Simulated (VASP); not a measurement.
AlAu2: single point with LDA

The system is AlAu2.

```
Al Au
1.0
    -1.63790    1.63790    4.40530
     1.63790   -1.63790    4.40530
     1.63790    1.63790   -4.40530
Al Au
1 2
Direct
  0.00000 0.00000 0.00000
  0.65704 0.65704 0.00000
  0.34296 0.34296 0.00000
```

This cell differs from its parent crystal: c/a of the conventional cell at fixed volume 2.6896.

```json
{
  "Program": "VASP 6.6.1",
  "Task": "single point",
  "Functional": "LDA",
  "Potentials or basis": "VASP PAW LDA potentials, release 64 (Al, Au)",
  "Cutoff": "520 eV",
  "k mesh": "16 × 16 × 16",
  "Occupations": "gaussian, width 0.15 eV",
  "Spin": "no spin polarisation",
  "Dipole correction": "no",
  "Further INCAR settings": "ALGO = Fast; EDIFF = 1e-06; NBANDS = 20"
}
```

The pressure is -0.1 GPa. The largest force is 0.216 eV/Å. The band gap on the k mesh is zero (an odd number of electrons rules out a gap without spin polarisation).

Forces in eV/Å, atoms in the order of the input:
```
Al   0.000  0.000  0.000
Au   0.000  0.000 -0.216
Au   0.000  0.000  0.216
```

Stress tensor (GPa, compression positive):
```
 0.76  0.00  0.00
 0.00  0.76  0.00
 0.00  0.00 -1.70
```

Levels at points of the mesh, in eV from the Fermi level:
```csv
k point,band 9,band 10,band 11,band 12,band 13,band 14,band 15,band 16
"(0.00, 0.00, 0.00)",-4.99,-4.99,-3.62,-1.49,0.73,6.01,6.01,6.82
"(0.50, 0.00, 0.00)",-4.12,-3.49,-3.32,-3.11,-2.34,1.66,7.64,7.67
"(0.50, 0.50, 0.00)",-3.61,-3.43,-3.05,-1.23,0.67,1.18,2.03,2.37
"(0.50, 0.50, 0.50)",-3.84,-3.61,-3.61,-2.96,2.89,2.89,6.19,7.11
```

Wall time 20 min on 1 thread of Intel Xeon 8259CL, on a shared host, peak memory 0.4 GiB.

Caveat: spin-orbit coupling is left out, which moves the levels of the heavy elements.
